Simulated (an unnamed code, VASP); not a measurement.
# Two plane-wave programs on LiZn12

```
Zn Li
1.0
     5.32000    0.00000    0.00000
    -3.99000    6.91088    0.00000
     0.00000    0.00000    4.93696
Zn Li
12 1
Direct
  0.01248 0.01372 0.00035
  0.16837 0.20154 0.48114
  0.99415 0.33900 0.90173
  0.20403 0.57461 0.46794
  0.03546 0.67984 0.93672
  0.06106 0.83458 0.42171
  0.51030 0.95670 0.15089
  0.76060 0.26903 0.37874
  0.48934 0.33989 0.02267
  0.63688 0.51661 0.55071
  0.52197 0.65857 0.02042
  0.66544 0.88153 0.59433
  0.44740 0.07283 0.72498
```

Alike in both runs: functional PBE; k mesh 2 × 2 × 2; occupations fermi-dirac, width 0.15 eV; no spin polarisation.

The unnamed code relaxed the structure, and its values are those at the end. VASP's run is a single point on that final structure, the one shown.

|  | VASP | unnamed code |
| --- | --- | --- |
| version | VASP 6.6.1 | unnamed code |
| potentials or method | VASP PAW PBE potentials, release 64 (Zn, Li_sv), cutoff 520 eV | scalar-relativistic, plane waves, PAW |
| valence electrons in the cell | 147 | 147 |

|  | VASP | unnamed code | unnamed code less VASP |
| --- | --- | --- | --- |
| rms of the force components (eV/Å) | 0.030 | 0.030 | +0.0002 |

The k mesh is coarse, so the values compare programs but aren't converged. Noted on VASP's run: the cutoff is short for stress, so the pressure is rough.

Run times:

|  | unnamed code | VASP |
| --- | --- | --- |
| wall time | 77 s | not given |
| run on | 1 thread | 1 core |
| processor | Arm Neoverse V2 | Intel Xeon 8259CL |
| launch command | `dft run input.yaml --threads 1 --pin off --max-ram 3072MiB --backend cpu --events-out ev --progress --plain --runs-dir out` | `mpirun -np 1 vasp_std > vasp.out` |

Each run was timed once on a shared host, so it is rough. The unnamed code's time covers its whole relaxation, of 10 steps. The unnamed code was a development build.
